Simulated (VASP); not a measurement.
# GaBAs2 (R3m) in VASP: further runs

GaBAs2 is run at these levels: r2SCAN, PBE; tasks: single point.

Everything below comes from runs of VASP 6.6.1. Logs are shortened: lines on timing, memory, paths and dates and some standing lists are left out, and cuts for length are marked.

## Step 1: The cell of the first run

The structure is trigonal, space group R3m (No. 160). Conventional cell: a = 3.620 Å, b = 3.620 Å, c = 18.014 Å, α = 90.00°, β = 90.00°, γ = 120.00°. Within 2.7 Å of B (site symmetry 3m) lie 4 As at 2.03 to 2.19 Å. Within 3.0 Å of Ga (site symmetry 3m) lie 4 As at 2.30 to 2.39 Å. Within 2.9 Å of As (site symmetry 3m) lie 3 B at 2.19 Å and 1 Ga at 2.39 Å. Within 2.7 Å of As (site symmetry 3m) lie 1 B at 2.03 Å and 3 Ga at 2.30 Å.

## Step 2: Single point, r2SCAN (17.03 Å³/atom)

File POSCAR:

```
GaBAs2
1.0
    1.8098242120      1.0449024960      6.0047744785
   -1.8098242120      1.0449024960      6.0047744785
    0.0000000000     -2.0898049920      6.0047744785
B Ga As
1 1 2
Direct
    0.9981151055     -0.0018848945     -0.0018848945
    0.4993012127      0.4993012127      0.4993012127
    0.3668791379      0.3668791379      0.3668791379
    0.8857045439      0.8857045439      0.8857045439
```

File INCAR.step1:

```
SYSTEM = GaBAs2
PREC     = Accurate       ! precision mode
ENCUT    = 550            ! plane-wave cutoff, eV
ISMEAR   = 0              ! smearing method
SIGMA    = 0.01           ! smearing width, eV
LREAL    = .FALSE.        ! projectors in reciprocal space
LASPH    = .TRUE.         ! aspherical terms in the spheres
NELM     = 120            ! most SCF steps
NBANDS   = 21             ! bands
GGA      = PE             ! functional
ALGO     = Normal         ! electronic algorithm
EDIFF    = 1E-5           ! SCF threshold, eV
LWAVE    = .TRUE.         ! write WAVECAR
LCHARG   = .FALSE.        ! write CHGCAR
GGA_COMPAT= .FALSE.
```

File INCAR.step2:

```
SYSTEM = GaBAs2
PREC     = Accurate       ! precision mode
ENCUT    = 550            ! plane-wave cutoff, eV
EDIFF    = 1E-6           ! SCF threshold, eV
ISMEAR   = 0              ! smearing method
SIGMA    = 0.01           ! smearing width, eV
LREAL    = .FALSE.        ! projectors in reciprocal space
LASPH    = .TRUE.         ! aspherical terms in the spheres
NELM     = 120            ! most SCF steps
ALGO     = Normal         ! electronic algorithm
ISIF     = 2              ! what is computed and relaxed
LWAVE    = .FALSE.        ! write WAVECAR
LCHARG   = .FALSE.        ! write CHGCAR
METAGGA  = R2SCAN         ! meta-GGA
LMIXTAU  = .TRUE.       
NBANDS   = 21             ! bands
ISTART   = 1            
GGA_COMPAT= .FALSE.
```

File KPOINTS:

```
Automatic mesh
0
G
  6 6 6
  0 0 0
```

Potentials or basis: VASP PAW PBE potentials, release 64 (B, Ga_d, As).

Run with:

```
> cat potpaw_PBE.64/B/POTCAR potpaw_PBE.64/Ga_d/POTCAR potpaw_PBE.64/As/POTCAR > POTCAR
> cp INCAR.step1 INCAR
> mpirun -np 1 vasp_std > vasp.out
> cp INCAR.step2 INCAR
> mpirun -np 1 vasp_std > vasp.out
```

OUTCAR:

```text
SYSTEM = GaBAs2
   PREC = Accurate
   ENCUT = 550
   EDIFF = 1E-6
   ISMEAR = 0
   LREAL = .FALSE.
   LASPH = .TRUE.
   NELM = 120
   ISIF = 2
   METAGGA = R2SCAN
   ISTART = 1

 ion  position               nearest neighbor table
   1  0.998  0.998  0.998-   4 2.03   3 2.19   3 2.19   3 2.19
   2  0.499  0.499  0.499-   4 2.30   4 2.30   4 2.30   3 2.39
   3  0.367  0.367  0.367-   1 2.19   1 2.19   1 2.19   2 2.39
   4  0.886  0.886  0.886-   1 2.03   2 2.30   2 2.30   2 2.30

  LATTYP: Found a trigonal (rhomboedric) cell.
 ALAT       =     6.3580344008
 COS(alpha) =     0.8379470144

  Lattice vectors:

 A1 = (   1.8098242120,   1.0449024960,   6.0047744785)
 A2 = (  -1.8098242120,   1.0449024960,   6.0047744785)
 A3 = (   0.0000000000,  -2.0898049920,   6.0047744785)

Analysis of symmetry for initial positions (statically):
=====================================================================
 Subroutine PRICEL returns:
 Original cell was already a primitive cell.

 Routine SETGRP: Setting up the symmetry group for a
 trigonal (rhombohedral) supercell.

 Subroutine GETGRP returns: Found  6 space group operations
 (whereof  6 operations were pure point group operations)
 out of a pool of 12 trial point group operations.

The static configuration has the point symmetry C_3v.

Analysis of symmetry for dynamics (positions and initial velocities):
=====================================================================
 Subroutine PRICEL returns:
 Original cell was already a primitive cell.

 Routine SETGRP: Setting up the symmetry group for a
 trigonal (rhombohedral) supercell.

 Subroutine GETGRP returns: Found  6 space group operations
 (whereof  6 operations were pure point group operations)
 out of a pool of 12 trial point group operations.

The dynamic configuration has the point symmetry C_3v.

 Subroutine INISYM returns: Found  6 space group operations
 (whereof  6 operations are pure point group operations),
 and found     1 'primitive' translations

----------------------------------------------------------------------------------------

                                     Primitive cell

  volume of cell :      68.1334

  direct lattice vectors                    reciprocal lattice vectors
     1.809824212  1.044902496  6.004774478     0.276269925  0.159504516  0.055511383
    -1.809824212  1.044902496  6.004774478    -0.276269925  0.159504516  0.055511383
     0.000000000 -2.089804992  6.004774478     0.000000000 -0.319009032  0.055511383

  length of vectors
     6.358034401  6.358034401  6.358034401     0.323802835  0.323802835  0.323802835

  position of ions in fractional coordinates (direct lattice)
     0.998115105  0.998115105  0.998115105
     0.499301213  0.499301213  0.499301213
     0.366879138  0.366879138  0.366879138
     0.885704544  0.885704544  0.885704544

  ion indices of the primitive-cell ions
   primitive index   ion index
                 1           1
                 2           2
                 3           3
                 4           4

----------------------------------------------------------------------------------------

 KPOINTS: Automatic mesh

Automatic generation of k-mesh.
 Grid dimensions read from file:
 generate k-points for:    6    6    6

 Generating k-lattice:

  Cartesian coordinates                     Fractional coordinates (reciprocal lattice)
     0.046044988  0.026584086  0.009251897     0.166666667  0.000000000 -0.000000000
    -0.046044988  0.026584086  0.009251897     0.000000000  0.166666667 -0.000000000
     0.000000000 -0.053168172  0.009251897    -0.000000000 -0.000000000  0.166666667

  Length of vectors
     0.053967139  0.053967139  0.053967139

  Shift w.r.t. Gamma in fractional coordinates (k-lattice)
     0.000000000  0.000000000  0.000000000

 Subroutine IBZKPT returns following result:
 ===========================================

 Found     32 irreducible k-points:

 Following reciprocal coordinates:
            Coordinates               Weight
  0.000000  0.000000  0.000000      1.000000
  0.166667 -0.000000 -0.000000      6.000000
  0.333333  0.000000  0.000000      6.000000
  0.500000  0.000000 -0.000000      3.000000
  0.166667  0.166667 -0.000000      6.000000
  0.333333  0.166667  0.000000     12.000000
[... 16 lines left out ...]
  0.500000  0.500000  0.166667      6.000000
 -0.333333  0.500000  0.166667     12.000000
 [... further k-points ...]
   k-points           NKPTS =     32   k-points in BZ     NKDIM =     32   number of bands    NBANDS=     21
   number of dos      NEDOS =    301   number of ions     NIONS =      4
   total plane-waves  NPLWV = 125000
   dimension x,y,z NGX =    50 NGY =   50 NGZ =   50
   dimension x,y,z NGXF=   100 NGYF=  100 NGZF=  100
   ions per type =               1   1   2
   NGX,Y,Z   is equivalent  to a cutoff of  13.07, 13.07, 13.07 a.u.
   NGXF,Y,Z  is equivalent  to a cutoff of  26.15, 26.15, 26.15 a.u.
 SYSTEM =  GaBAs2
[... 74 lines left out ...]
      2     -10.1286      2.00000
      3     -10.0880      2.00000
      4      -9.9867      2.00000
      5      -9.9710      2.00000
      6      -9.2983      2.00000
[... 13 lines left out ...]
     20      11.9603      0.00000
     21      14.6442      0.00000

 k-point     3 :       0.3333    0.0000    0.0000
  band No.  band energies     occupation
      1     -10.2827      2.00000
      2     -10.0910      2.00000
      3     -10.0653      2.00000
      4     -10.0047      2.00000
      5      -9.9603      2.00000
      6      -8.2078      2.00000
[... 13 lines left out ...]
     20      13.5956      0.00000
     21      13.6582      0.00000

 k-point     4 :       0.5000    0.0000   -0.0000
  band No.  band energies     occupation
      1     -10.3117      2.00000
      2     -10.0743      2.00000
      3     -10.0578      2.00000
      4     -10.0114      2.00000
      5      -9.9509      2.00000
      6      -6.9854      2.00000
[... 13 lines left out ...]
     20      13.4464      0.00000
     21      13.5177      0.00000

 k-point     5 :       0.1667    0.1667   -0.0000
  band No.  band energies     occupation
      1     -10.2125      2.00000
      2     -10.1276      2.00000
      3     -10.0880      2.00000
      4      -9.9857      2.00000
      5      -9.9709      2.00000
      6      -9.2659      2.00000
[... 13 lines left out ...]
     20      12.1080      0.00000
     21      13.8662      0.00000

 k-point     6 :       0.3333    0.1667    0.0000
  band No.  band energies     occupation
      1     -10.2648      2.00000
      2     -10.1015      2.00000
      3     -10.0723      2.00000
      4      -9.9956      2.00000
      5      -9.9685      2.00000
      6      -8.4965      2.00000
[... 13 lines left out ...]
     20      12.3452      0.00000
     21      14.0566      0.00000

 k-point     7 :       0.5000    0.1667    0.0000
  band No.  band energies     occupation
      1     -10.3027      2.00000
      2     -10.0755      2.00000
      3     -10.0647      2.00000
      4     -10.0018      2.00000
      5      -9.9625      2.00000
      6      -7.2097      2.00000
[... 13 lines left out ...]
     20      13.0299      0.00000
     21      14.7344      0.00000
[... 291 lines left out ...]
      1     -10.2714      2.00000
      2     -10.0938      2.00000
      3     -10.0724      2.00000
      4      -9.9960      2.00000
      5      -9.9681      2.00000
      6      -8.2550      2.00000
[... 13 lines left out ...]
     20      12.3538      0.00000
     21      13.8532      0.00000

 k-point    21 :      -0.3333    0.3333    0.1667
  band No.  band energies     occupation
      1     -10.3044      2.00000
      2     -10.0736      2.00000
      3     -10.0655      2.00000
      4     -10.0015      2.00000
      5      -9.9623      2.00000
      6      -7.0292      2.00000
[... 13 lines left out ...]
     20      13.2107      0.00000
     21      15.1497      0.00000

 k-point    22 :      -0.1667    0.3333    0.1667
  band No.  band energies     occupation
      1     -10.3023      2.00000
      2     -10.0790      2.00000
      3     -10.0643      2.00000
      4     -10.0004      2.00000
      5      -9.9626      2.00000
      6      -7.3592      2.00000
[... 13 lines left out ...]
     20      13.7520      0.00000
     21      14.8445      0.00000

 k-point    23 :       0.5000    0.5000    0.1667
  band No.  band energies     occupation
      1     -10.2898      2.00000
      2     -10.0879      2.00000
      3     -10.0650      2.00000
      4     -10.0022      2.00000
      5      -9.9602      2.00000
      6      -7.8812      2.00000
[... 13 lines left out ...]
     20      14.6335      0.00000
     21      15.2084      0.00000

 k-point    24 :      -0.3333    0.5000    0.1667
  band No.  band energies     occupation
      1     -10.3051      2.00000
      2     -10.0748      2.00000
      3     -10.0652      2.00000
      4     -10.0006      2.00000
      5      -9.9623      2.00000
      6      -7.0759      2.00000
[... 13 lines left out ...]
     20      14.3666      0.00000
     21      15.4196      0.00000

 [... further k-points ...]
[... 5 lines left out ...]
  --------------------------------------------------------------------------------------
  -------------------------------------------------------------------------------------
  Total        2.9077598      2.9077598      3.2317398      0.0000000      0.0000000      0.0000000
  in kB       68.3768363     68.3768363     75.9953212      0.0000000      0.0000000      0.0000000
  external PRESSURE =      70.9163313 kB  Pullay stress =       0.0000000 kB

 VOLUME and BASIS-vectors are now :
 -----------------------------------------------------------------------------
  energy-cutoff  :      550.00
  volume of cell :       68.13
      direct lattice vectors                 reciprocal lattice vectors
     1.809824212  1.044902496  6.004774478     0.276269925  0.159504516  0.055511383
    -1.809824212  1.044902496  6.004774478    -0.276269925  0.159504516  0.055511383
     0.000000000 -2.089804992  6.004774478     0.000000000 -0.319009032  0.055511383

 POSITION                                       TOTAL-FORCE (eV/Angst)
 -----------------------------------------------------------------------------------
      0.00000      0.00000     17.98037         0.000000     -0.000000      0.256306
      0.00000      0.00000      8.99457         0.000000     -0.000000     -0.249999
      0.00000      0.00000      6.60908         0.000000      0.000000     -0.061338
      0.00000      0.00000     15.95537         0.000000      0.000000      0.055031
 -----------------------------------------------------------------------------------
    total drift:                                0.000000      0.000000     -0.009528

  FREE ENERGIE OF THE ION-ELECTRON SYSTEM (eV)
  ---------------------------------------------------
  free  energy   TOTEN  =       -48.2904712280 eV

  energy  without entropy=      -48.2904712280  energy(sigma->0) =      -48.29047123
```

Run time: 11 min. Hardware: 1 thread of Intel Xeon (Emerald Rapids), shared host; peak memory 0.42 GiB.

Results:

```yaml
Free_energy: -48.2905 eV
Pressure: 7.1 GPa
Largest_force: 0.256 eV/Å
Band_gap_on_the_k_mesh: 0.68 eV (least direct gap 0.89 eV)
```

Forces on the atoms (eV/Å):
```
B    0.000  0.000  0.256
Ga   0.000  0.000 -0.250
As   0.000  0.000 -0.061
As   0.000  0.000  0.055
```

Stress tensor (GPa, compression positive):
```
6.84 0.00 0.00
0.00 6.84 0.00
0.00 0.00 7.60
```

Levels at points of the mesh, in eV from the valence-band top:
```csv
k point,band 9,band 10,band 11,band 12,band 13,band 14,band 15,band 16,band 17,band 18
"(0.00, 0.00, 0.00)",-2.55,-2.55,-0.91,0.00,0.00,0.89,2.43,2.75,2.75,3.54
"(0.50, 0.00, 0.00)",-7.59,-5.25,-4.84,-4.11,-2.51,1.23,2.76,4.60,5.26,5.80
"(0.50, 0.50, 0.00)",-8.51,-4.45,-4.42,-2.32,-1.77,0.68,0.97,1.67,4.18,4.42
"(0.50, 0.50, 0.50)",-5.07,-2.39,-2.39,-0.57,-0.57,0.96,3.14,3.47,3.47,5.36
```

Caveat: the cell stands under pressure; semilocal functionals underestimate gaps, and a narrow one can read as zero; the PAW data sets were made with another functional, which shifts forces and pressure a little. A k mesh can miss the band edges.

## Step 3: Single point, PBE (18.05 Å³/atom)

This run uses another cell than the first one, of 18.05 Å³/atom.

File INCAR:

```
SYSTEM = GaBAs2
PREC = Accurate
ENCUT = 500
EDIFF = 1E-6
ISMEAR = 0
SIGMA = 0.01
LREAL = .False.
LASPH = .True.
NELM = 120
ALGO = Normal
ISIF = 2
LWAVE = .False.
LCHARG = .False.
GGA = PE
NBANDS = 21
GGA_COMPAT = .False.
```

File KPOINTS:

```
Automatic mesh
0
Gamma
  6 6 6
  0 0 0
```

File POSCAR:

```
GaBAs2
1.0
    1.8439754714      1.0646197348      6.1306811197
   -1.8439754714      1.0646197348      6.1306811197
    0.0000000000     -2.1292394695      6.1306811197
B Ga As
1 1 2
Direct
    0.9980868044     -0.0019131956     -0.0019131956
    0.4992057360      0.4992057360      0.4992057360
    0.3664198242      0.3664198242      0.3664198242
    0.8862876354      0.8862876354      0.8862876354
```

Potentials or basis: VASP PAW PBE potentials, release 64 (B, Ga_d, As).

Run with:

```
> cat potpaw_PBE.64/B/POTCAR potpaw_PBE.64/Ga_d/POTCAR potpaw_PBE.64/As/POTCAR > POTCAR
> mpirun -np 1 vasp_std > vasp.out
```

Run time: 96 s. Hardware: 1 thread of Intel Xeon 8481C, shared host; peak memory 0.34 GiB.

The run converged. Its results:

- Free energy: -18.7432 eV
- Pressure: 3.1 GPa
- Largest force: 0.148 eV/Å
- Band gap on the k mesh: 0.33 eV

Forces in eV/Å, atoms in the order of the input:
```
B    0.000  0.000  0.148
Ga   0.000  0.000 -0.105
As   0.000  0.000 -0.019
As   0.000  0.000 -0.024
```

Stress tensor (GPa, compression positive):
```
3.01 0.00 0.00
0.00 3.01 0.00
0.00 0.00 3.33
```

Levels at points of the mesh, in eV from the valence-band top:
```tsv
k point	band 10	band 11	band 12	band 13	band 14	band 15	band 16	band 17
(0.00, 0.00, 0.00)	-2.37	-0.91	0.00	0.00	0.33	1.67	2.49	2.49
(0.50, 0.00, 0.00)	-4.81	-4.45	-3.78	-2.21	0.98	2.48	4.09	4.49
(0.50, 0.50, 0.00)	-4.06	-4.02	-2.13	-1.58	0.37	0.80	1.21	3.84
(0.50, 0.50, 0.50)	-2.24	-2.24	-0.49	-0.49	0.45	2.64	3.12	3.12
```

Caveat: the cell stands under pressure; semilocal functionals underestimate gaps, and a narrow one can read as zero.

## Step 4: Single point, r2SCAN (17.58 Å³/atom)

This run uses another cell than the first one, of 17.58 Å³/atom.

File POSCAR:

```
GaBAs2
1.0
    1.8288763933      1.0559022780      6.0679872762
   -1.8288763933      1.0559022780      6.0679872762
    0.0000000000     -2.1118045559      6.0679872762
B Ga As
1 1 2
Direct
    0.9981151055     -0.0018848945     -0.0018848945
    0.4993012127      0.4993012127      0.4993012127
    0.3668791379      0.3668791379      0.3668791379
    0.8857045439      0.8857045439      0.8857045439
```

File INCAR.step1:

```
PREC = Accurate ; ENCUT = 550
ISMEAR = 0 ; SIGMA = 0.01
LREAL = F ; LASPH = T
NELM = 120 ; NBANDS = 21
GGA = PE ; ALGO = Normal
EDIFF = 1E-5 ; LWAVE = T
LCHARG = F ; GGA_COMPAT = F
```

File INCAR.step2:

```
PREC = Accurate ; ENCUT = 550
EDIFF = 1E-6 ; ISMEAR = 0
SIGMA = 0.01 ; LREAL = F
LASPH = T ; NELM = 120
ALGO = Normal ; ISIF = 2
LWAVE = F ; LCHARG = T
METAGGA = R2SCAN ; LMIXTAU = T
LELF = T ; LVHAR = T
NBANDS = 21 ; ISTART = 1
GGA_COMPAT = F
```

File KPOINTS:

```
regular mesh
0
Gamma
  6 6 6
```

Run with:

```
> cat potpaw_PBE.64/B/POTCAR potpaw_PBE.64/Ga_d/POTCAR potpaw_PBE.64/As/POTCAR > POTCAR
> cp INCAR.step1 INCAR
> mpirun -np 1 vasp_std > vasp.out
> cp INCAR.step2 INCAR
> mpirun -np 1 vasp_std > vasp.out
```

Run time: 7.7 min. Hardware: 1 thread of Intel Xeon 8481C, shared host; peak memory 0.42 GiB.

Results (log left out):

| Property | Result |
| --- | --- |
| Free energy | -48.3608 eV |
| Pressure | 3.3 GPa |
| Largest force | 0.135 eV/Å |
| Band gap on the k mesh | 0.70 eV (least direct gap 0.75 eV) |

Forces on the atoms (eV/Å):
```
B    0.000  0.000  0.135
Ga   0.000  0.000 -0.118
As   0.000  0.000 -0.034
As   0.000  0.000  0.017
```

Stress tensor (GPa, compression positive):
```
3.22 0.00 0.00
0.00 3.22 0.00
0.00 0.00 3.51
```

Levels at points of the mesh, in eV from the valence-band top:
```tsv
k point	band 11	band 12	band 13	band 14	band 15	band 16
(0.00, 0.00, 0.00)	-0.88	0.00	0.00	0.75	2.28	2.77
(0.50, 0.00, 0.00)	-4.68	-3.96	-2.41	1.27	2.79	4.59
(0.50, 0.50, 0.00)	-4.26	-2.24	-1.70	0.70	1.02	1.62
(0.50, 0.50, 0.50)	-2.30	-0.55	-0.55	0.84	3.08	3.46
```

Caveat: the cell stands under pressure; semilocal functionals underestimate gaps, and a narrow one can read as zero; the PAW data sets were made with another functional, which shifts forces and pressure a little.

## Step 5: Overview

```tsv
level	cell	cutoff (eV)	gap on the mesh (eV)	pressure (GPa)	largest force (eV/Å)
r2SCAN	a = 6.358 Å, angles 33.1°, 4 atoms, atomic positions A	550	0.68	7.1	0.26
PBE	a = 6.490 Å, angles 33.0°, 4 atoms, atomic positions B	500	0.33	3.1	0.15
r2SCAN	a = 6.425 Å, angles 33.1°, 4 atoms, atomic positions A	550	0.70	3.3	0.13
```

Alike in all rows: task single point; potentials or basis VASP PAW PBE potentials, release 64 (B, Ga_d, As); no spin polarisation; k mesh 6 × 6 × 6; smearing gaussian 0.01 eV.

Caveats: the cell stands under pressure; semilocal functionals underestimate gaps, and a narrow one can read as zero; the PAW data sets were made with another functional, which shifts forces and pressure a little (at least some runs).

Absolute energies hang on the potentials; compare differences alone.
